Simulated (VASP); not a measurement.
Set up this calculation in VASP 6.6.1, as the native input.

- Task: single point
- Functional: PBE
- Potentials or basis: VASP PAW PBE potentials, release 64 (Ge_d)
- Cutoff: 520 eV
- k mesh: 14 × 14 × 10
- Occupations: gaussian, width 0.1 eV
- Spin: no spin polarisation
- Dipole correction: no
- Further INCAR settings: ALGO = Normal; EDIFF = 1e-06; NBANDS = 36

The structure of Ge lies in POSCAR:

```
Ge
1.0
    2.9374121747      2.9374121747      0.0000000000
   -2.9374121747      2.9374121747      0.0000000000
    0.0000000000      0.0000000000      5.6905161345
Ge
4
Direct
    0.5000000000      0.5000000000      0.5000000000
    0.5000000000      0.0000000000      0.2500000000
    0.0000000000      0.0000000000      0.0000000000
    0.0000000000      0.5000000000      0.7500000000
```

This cell differs from its parent crystal: biaxial strain in the a-b plane: +2.0 %.

One way to write it, as run:

INCAR

```
SYSTEM = Ge
PREC = Accurate ; ENCUT = 520
EDIFF = 1E-6 ; ISMEAR = 0
SIGMA = 0.1 ; LREAL = .FALSE.
LASPH = .TRUE. ; NELM = 60
ALGO = Normal ; ISIF = 2
LWAVE = .FALSE. ; LCHARG = .FALSE.
GGA = PE ; NBANDS = 36
```

KPOINTS

```
Automatic mesh
0
G
  14 14 10
  0 0 0
```

Potentials or basis: VASP PAW PBE potentials, release 64 (Ge_d).

Command:

```console
$ cat potpaw_PBE.64/Ge_d/POTCAR > POTCAR
$ mpirun -np 1 vasp_std > vasp.out
```

It gave:

* Pressure: -1.5 GPa
* Band gap on the k mesh: zero (bands 28 and 29 overlap by 0.02 eV)

Caveat: the cell differs from its parent crystal (biaxial strain in the a-b plane: +2.0 %); semilocal functionals underestimate gaps, and a narrow one can read as zero.

Wall time 4.5 min on 1 thread of Intel(R) Xeon(R) 6975P-C (Granite Rapids), on a shared host, peak memory 0.58 GiB.
